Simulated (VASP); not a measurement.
# Li2SiN3 (R-3m) in VASP: single point with PBE

Aim: the single point of Li2SiN3 with PBE.

All numbers are computed with VASP 6.6.1; they aren't measurements. Logs are shortened: lines on timing, memory, paths and dates and some standing lists are left out, and cuts for length are marked.

### 1 The cell of the first run

The structure is trigonal, space group R-3m (No. 166). Conventional cell: a = 4.842 Å, b = 4.842 Å, c = 7.444 Å, α = 90.00°, β = 90.00°, γ = 120.00°. Within 2.9 Å of Li (site symmetry 3m) lie 9 N at 1.98 to 2.65 Å and 4 Li at 2.17 to 2.81 Å and 4 Si at 2.64 to 2.80 Å. Si (site symmetry -3m) has 6 N at 1.87 Å within 2.5 Å. Within 2.5 Å of N (site symmetry 2/m) lie 2 Si at 1.87 Å and 2 Li at 1.98 Å and 4 N at 2.42 Å.

The cell was generated, and may not be a known phase.

### 2 Single point, PBE

File INCAR:

```
SYSTEM = Li2SiN3
PREC = Accurate ; ENCUT = 750
EDIFF = 1E-6 ; ISMEAR = 0
SIGMA = 0.2 ; LREAL = .FALSE.
LASPH = .TRUE. ; NELM = 120
ALGO = Normal ; ISIF = 2
LWAVE = .FALSE. ; LCHARG = .TRUE.
GGA = PE ; LELF = .TRUE.
LVHAR = .TRUE. ; NBANDS = 22
GGA_COMPAT = .FALSE.
```

File KPOINTS:

```
regular mesh
0
G
  4 4 4
  0 0 0
```

File POSCAR:

```
Li2SiN3
1.0
    2.4209247967      1.3977215830      2.4813493713
   -2.4209247967      1.3977215830      2.4813493713
    0.0000000000     -2.7954431661      2.4813493713
Li Si N
2 1 3
Direct
    0.1456089137      0.1456089137      0.1456089137
    0.8543910863      0.8543910863      0.8543910863
    0.5000000000      0.5000000000      0.5000000000
    0.0000000000      0.5000000000      0.5000000000
    0.5000000000      0.0000000000      0.5000000000
    0.5000000000      0.5000000000      0.0000000000
```

Potentials or basis: VASP PAW PBE potentials, release 64 (Li_sv, Si, N).

Run with:

```
cat potpaw_PBE.64/Li_sv/POTCAR potpaw_PBE.64/Si/POTCAR potpaw_PBE.64/N/POTCAR > POTCAR
mpirun -np 1 vasp_std > vasp.out
```

OUTCAR:

```text
SYSTEM = Li2SiN3
   PREC = Accurate
   ENCUT = 750
   EDIFF = 1E-6
   ISMEAR = 0
   LREAL = .FALSE.
   LASPH = .TRUE.
   NELM = 120
   ISIF = 2
   GGA = PE

 ion  position               nearest neighbor table
   1  0.146  0.146  0.146-   6 1.98   5 1.98   4 1.98   2 2.17   3 2.64   3 2.80   3 2.80   3 2.80

   2  0.854  0.854  0.854-   6 1.98   5 1.98   4 1.98   1 2.17   3 2.64   3 2.80   3 2.80   3 2.80

   3  0.500  0.500  0.500-   4 1.87   5 1.87   5 1.87   4 1.87   6 1.87   6 1.87   1 2.64   2 2.64
                             2 2.80   1 2.80   2 2.80   1 2.80   2 2.80   1 2.80
   4  0.000  0.500  0.500-   3 1.87   3 1.87   1 1.98   2 1.98
   5  0.500  0.000  0.500-   3 1.87   3 1.87   1 1.98   2 1.98
   6  0.500  0.500  0.000-   3 1.87   3 1.87   1 1.98   2 1.98

  LATTYP: Found a trigonal (rhomboedric) cell.
 ALAT       =     3.7378599756
 COS(alpha) =     0.1610297966

  Lattice vectors:

 A1 = (   2.4209247967,   1.3977215830,   2.4813493713)
 A2 = (  -2.4209247967,   1.3977215830,   2.4813493713)
 A3 = (   0.0000000000,  -2.7954431661,   2.4813493713)

Analysis of symmetry for initial positions (statically):
=====================================================================
 Subroutine PRICEL returns:
 Original cell was already a primitive cell.

 Routine SETGRP: Setting up the symmetry group for a
 trigonal (rhombohedral) supercell.

 Subroutine GETGRP returns: Found 12 space group operations
 (whereof 12 operations were pure point group operations)
 out of a pool of 12 trial point group operations.

The static configuration has the point symmetry D_3d.

Analysis of symmetry for dynamics (positions and initial velocities):
=====================================================================
 Subroutine PRICEL returns:
 Original cell was already a primitive cell.

 Routine SETGRP: Setting up the symmetry group for a
 trigonal (rhombohedral) supercell.

 Subroutine GETGRP returns: Found 12 space group operations
 (whereof 12 operations were pure point group operations)
 out of a pool of 12 trial point group operations.

The dynamic configuration has the point symmetry D_3d.

 Subroutine INISYM returns: Found 12 space group operations
 (whereof 12 operations are pure point group operations),
 and found     1 'primitive' translations

----------------------------------------------------------------------------------------

                                     Primitive cell

  volume of cell :      50.3780

  direct lattice vectors                    reciprocal lattice vectors
     2.420924797  1.397721583  2.481349371     0.206532644  0.119241678  0.134335510
    -2.420924797  1.397721583  2.481349371    -0.206532644  0.119241678  0.134335510
     0.000000000 -2.795443166  2.481349371     0.000000000 -0.238483356  0.134335510

  length of vectors
     3.737859976  3.737859976  3.737859976     0.273715802  0.273715802  0.273715802

  position of ions in fractional coordinates (direct lattice)
     0.145608914  0.145608914  0.145608914
     0.854391086  0.854391086  0.854391086
     0.500000000  0.500000000  0.500000000
     0.000000000  0.500000000  0.500000000
     0.500000000  0.000000000  0.500000000
     0.500000000  0.500000000  1.000000000

  ion indices of the primitive-cell ions
   primitive index   ion index
                 1           1
                 2           2
                 3           3
                 4           4
                 5           5
                 6           6

----------------------------------------------------------------------------------------

 KPOINTS: regular mesh

Automatic generation of k-mesh.
 Grid dimensions read from file:
 generate k-points for:    4    4    4

 Generating k-lattice:

  Cartesian coordinates                     Fractional coordinates (reciprocal lattice)
     0.051633161  0.029810419  0.033583878     0.250000000  0.000000000  0.000000000
    -0.051633161  0.029810419  0.033583878     0.000000000  0.250000000  0.000000000
     0.000000000 -0.059620839  0.033583878    -0.000000000 -0.000000000  0.250000000

  Length of vectors
     0.068428950  0.068428950  0.068428950

  Shift w.r.t. Gamma in fractional coordinates (k-lattice)
     0.000000000  0.000000000  0.000000000

 Subroutine IBZKPT returns following result:
 ===========================================

 Found     13 irreducible k-points:

 Following reciprocal coordinates:
            Coordinates               Weight
  0.000000  0.000000  0.000000      1.000000
  0.250000  0.000000  0.000000      6.000000
  0.500000  0.000000  0.000000      3.000000
  0.250000  0.250000  0.000000      6.000000
  0.500000  0.250000  0.000000     12.000000
 -0.250000  0.250000  0.000000      6.000000
  0.500000  0.500000  0.000000      3.000000
  0.250000  0.250000  0.250000      2.000000
  0.500000  0.250000  0.250000      6.000000
 -0.250000  0.250000  0.250000      6.000000
  0.500000  0.500000  0.250000      6.000000
 -0.250000  0.500000  0.250000      6.000000
  0.500000  0.500000  0.500000      1.000000
   k-points           NKPTS =     13   k-points in BZ     NKDIM =     13   number of bands    NBANDS=     22
   number of dos      NEDOS =    301   number of ions     NIONS =      6
   total plane-waves  NPLWV =  46656
   dimension x,y,z NGX =    36 NGY =   36 NGZ =   36
   dimension x,y,z NGXF=    72 NGYF=   72 NGZF=   72
   ions per type =               2   1   3
   NGX,Y,Z   is equivalent  to a cutoff of  16.01, 16.01, 16.01 a.u.
   NGXF,Y,Z  is equivalent  to a cutoff of  32.02, 32.02, 32.02 a.u.
 SYSTEM =  Li2SiN3
   PREC   = accura    normal or accurate (medium, high low for compatibility)
   ISTART =      0    job   : 0-new  1-cont  2-samecut
   ICHARG =      2    charge: 1-file 2-atom 10-const
   ISPIN  =      1    spin polarized calculation?
   LNONCOLLINEAR =      F non collinear calculations
   LSORBIT =      F    spin-orbit coupling
   LASPH  =      T    aspherical Exc in radial PAW
   ENCUT  =  750.0 eV  55.12 Ry    7.42 a.u.   8.35  8.35  8.35*2*pi/ulx,y,z
   NELM   =    120;   NELMIN=  2; NELMDL= -5     # of ELM steps
   EDIFF  = 0.1E-05   stopping-criterion for ELM
   LREAL  =      F    real-space projection
   EDIFFG = 0.1E-04   stopping-criterion for IOM
   NSW    =      0    number of steps for IOM
   IBRION =     -1    ionic relax: 0-MD 1-quasi-New 2-CG
   NFREE  =      0    steps in history (QN), initial steepest desc. (CG)
   ISIF   =      2    stress and relaxation
   ISYM   =      2    0-nonsym 1-usesym 2-fastsym
   POTIM  = 0.5000    time-step for ionic-motion
   TEBEG  =    0.0;   TEEND  =   0.0 temperature during run
   PSTRESS=    0.0 pullay stress
   NELECT =      25.0000    total number of electrons
   NUPDOWN=      -1.0000    fix difference up-down
   EMIN   =  10.00;   EMAX   =-10.00  energy-range for DOS
   EFERMI =   0.00;   METHOD = LEGACY
   ISMEAR =     0;   SIGMA  =   0.20  broadening in eV -4-tet -1-fermi 0-gaus
   EFERMI_NEDOS =   21; number of points for ismear=-14 and -15
   IALGO  =     38    algorithm
   IMIX   =      4    mixing-type and parameters
     AMIX     =   0.40;   BMIX     =  1.00
     AMIX_MAG =   1.60;   BMIX_MAG =  1.00
  volume/ion in A,a.u.               =       8.40        56.66
  Fermi-wavevector in a.u.,A,eV,Ry     =   1.296108  2.449289 22.856365  1.679895
  Thomas-Fermi vector in A             =   2.427585
   LORBIT       =      0    0 simple, 1 ext, 2 COOP (PROOUT), +10 PAW based schemes
   GGA     = PE    functional components
   LHFCALC =     F    Hartree Fock is set to
   AEXX    =    0.0000 exact exchange contribution
   IVDW    =     0    specifies the selected vdW correction
   LEPSILON=     F    determine dielectric tensor
   LRPA    =     F    only Hartree local field effects (RPA)
 non-spin polarized calculation
 Gauss-broadening in eV      SIGMA  =   0.20
  energy-cutoff  :      750.00
  volume of cell :       50.38
 maximum number of plane-waves:      2375
 NGX is ok and might be reduce to    36

 number of electron      25.0000005 magnetization

 Free energy of the ion-electron system (eV)
  ---------------------------------------------------
  ext. energy  EPLUGINS =         0.00000000
  ---------------------------------------------------
  free energy    TOTEN  =       -33.65002778 eV

  energy without entropy =      -33.61038093  energy(sigma->0) =      -33.63020435

 E-fermi :   6.0643     XC(G=0): -11.0364

 val. band max:        5.8917480312   @ k =   0.2500   0.2500   0.0000
 cond. band min:       6.1268825368   @ k =   0.5000   0.2500   0.2500
 fundamental gap:      0.2351345056
 Fermi energy:         6.0643332110

 k-point     1 :       0.0000    0.0000    0.0000
  band No.  band energies     occupation
      1     -39.1841      2.00000
      2     -39.0693      2.00000
      3     -11.5723      2.00000
      4      -6.4786      2.00000
      5      -6.4786      2.00000
      6      -1.6328      2.00000
[... 14 lines left out ...]
     21      18.5679      0.00000
     22      18.8939      0.00000

 k-point     2 :       0.2500    0.0000    0.0000
  band No.  band energies     occupation
      1     -39.1791      2.00000
      2     -39.0733      2.00000
      3     -11.1936      2.00000
      4      -7.5112      2.00000
      5      -6.4405      2.00000
      6      -1.0498      2.00000
[... 14 lines left out ...]
     21      18.1281      0.00000
     22      19.2873      0.00000

 k-point     3 :       0.5000    0.0000    0.0000
  band No.  band energies     occupation
      1     -39.1737      2.00000
      2     -39.0778      2.00000
      3     -10.5840      2.00000
      4      -8.6222      2.00000
      5      -6.4009      2.00000
      6      -0.7495      2.00000
[... 14 lines left out ...]
     21      16.8440      0.00000
     22      17.8324      0.00000
[... 201 lines left out ...]
 k-point    12 :      -0.2500    0.5000    0.2500
  band No.  band energies     occupation
      1     -39.1646      2.00000
      2     -39.0851      2.00000
      3      -9.5282      2.00000
      4      -8.8379      2.00000
      5      -7.4448      2.00000
      6      -2.6239      2.00000
[... 14 lines left out ...]
     21      18.2708      0.00000
     22      18.9046      0.00000

 k-point    13 :       0.5000    0.5000    0.5000
  band No.  band energies     occupation
      1     -39.1554      2.00000
      2     -39.0925      2.00000
      3      -9.4337      2.00000
      4      -7.5318      2.00000
      5      -7.5318      2.00000
      6      -5.0782      2.00000
[... 14 lines left out ...]
     21      18.9361      0.00000
     22      19.6655      0.00000

------------------------ aborting loop because EDIFF is reached ----------------------------------------

  FORCE on cell =-STRESS in cart. coord.  units (eV):
  Direction    XX          YY          ZZ          XY          YZ          ZX
  --------------------------------------------------------------------------------------
  -------------------------------------------------------------------------------------
  Total       -0.0939232     -0.0939232     -0.2434419      0.0000000      0.0000000      0.0000000
  in kB       -2.9870480     -2.9870480     -7.7422081      0.0000000      0.0000000      0.0000000
  external PRESSURE =      -4.5721013 kB  Pullay stress =       0.0000000 kB

 VOLUME and BASIS-vectors are now :
 -----------------------------------------------------------------------------
  energy-cutoff  :      750.00
  volume of cell :       50.38
      direct lattice vectors                 reciprocal lattice vectors
     2.420924797  1.397721583  2.481349371     0.206532644  0.119241678  0.134335510
    -2.420924797  1.397721583  2.481349371    -0.206532644  0.119241678  0.134335510
     0.000000000 -2.795443166  2.481349371     0.000000000 -0.238483356  0.134335510

 POSITION                                       TOTAL-FORCE (eV/Angst)
 -----------------------------------------------------------------------------------
      0.00000     -0.00000      1.08392        -0.000000      0.000000     -0.021644
      0.00000     -0.00000      6.36013        -0.000000     -0.000000      0.021644
      0.00000     -0.00000      3.72202        -0.000000      0.000000      0.000000
     -1.21046     -0.69886      2.48135        -0.000000     -0.000000     -0.000000
      1.21046     -0.69886      2.48135         0.000000      0.000000     -0.000000
      0.00000      1.39772      2.48135         0.000000      0.000000      0.000000
 -----------------------------------------------------------------------------------
    total drift:                                0.000000     -0.000000      0.000000

  FREE ENERGIE OF THE ION-ELECTRON SYSTEM (eV)
  ---------------------------------------------------
  free  energy   TOTEN  =       -33.6500277762 eV

  energy  without entropy=      -33.6103809307  energy(sigma->0) =      -33.63020435
```

Run time: 18 s. Hardware: 1 thread of Intel Xeon (Emerald Rapids), shared host; peak memory 0.21 GiB.

What came out:

| Property | Result |
| --- | --- |
| Free energy | -33.6500 eV |
| Pressure | -0.5 GPa |
| Largest force | 0.022 eV/Å |
| Band gap on the k mesh | zero (an odd number of electrons rules out a gap without spin polarisation) |

Forces on the atoms (eV/Å):
```
Li   0.000  0.000 -0.022
Li   0.000  0.000  0.022
Si   0.000  0.000  0.000
N    0.000  0.000  0.000
N    0.000  0.000  0.000
N    0.000  0.000  0.000
```

Stress tensor (GPa, compression positive):
```
-0.30  0.00  0.00
 0.00 -0.30  0.00
 0.00  0.00 -0.77
```

Caveat: the k points lie up to 0.43 Å⁻¹ apart, too coarse for converged energies and pressures of a metal; an odd number of electrons without spin polarisation forces a metal; a magnetic or distorted state may lie lower.

The gap in the log of VASP goes by the Fermi energy; the results here count the filled bands.